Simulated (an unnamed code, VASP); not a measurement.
## Rb3Sn: VASP beside the unnamed code

```
Rb Sn
1.0
     0.00000    4.65858    4.65858
     4.65858    0.00000    4.65858
     4.65858    4.65858    0.00000
Rb Sn
3 1
Direct
  0.24893 0.25107 0.24893
  0.75000 0.75000 0.75000
  0.50000 0.50000 0.50000
  0.00000 0.00000 0.00000
```

Alike in both runs: task single point; functional PBE; k mesh 5 × 5 × 5; no spin polarisation.

```csv
,VASP,unnamed code
version,VASP 6.6.1,unnamed code
potentials or method,"VASP PAW PBE potentials, release 64 (Rb_sv, Sn_d), cutoff 520 eV","plane waves, PAW"
occupations,"gaussian, width 0.1 eV",gaussian
valence electrons in the cell,41,41
```

|  | VASP | unnamed code | unnamed code less VASP |
| --- | --- | --- | --- |
| rms of the force components (eV/Å) | 0.003 | 0.003 | 0.0000 |

Atom by atom the forces differ by 0.000 eV/Å (rms over components).

Time and hardware:

- unnamed code: 10 s of wall time on 1 thread of an Arm Neoverse V1.

Each run was timed once on a shared host, so it is rough. A time includes anything else that the run computed. The unnamed code was a development build.
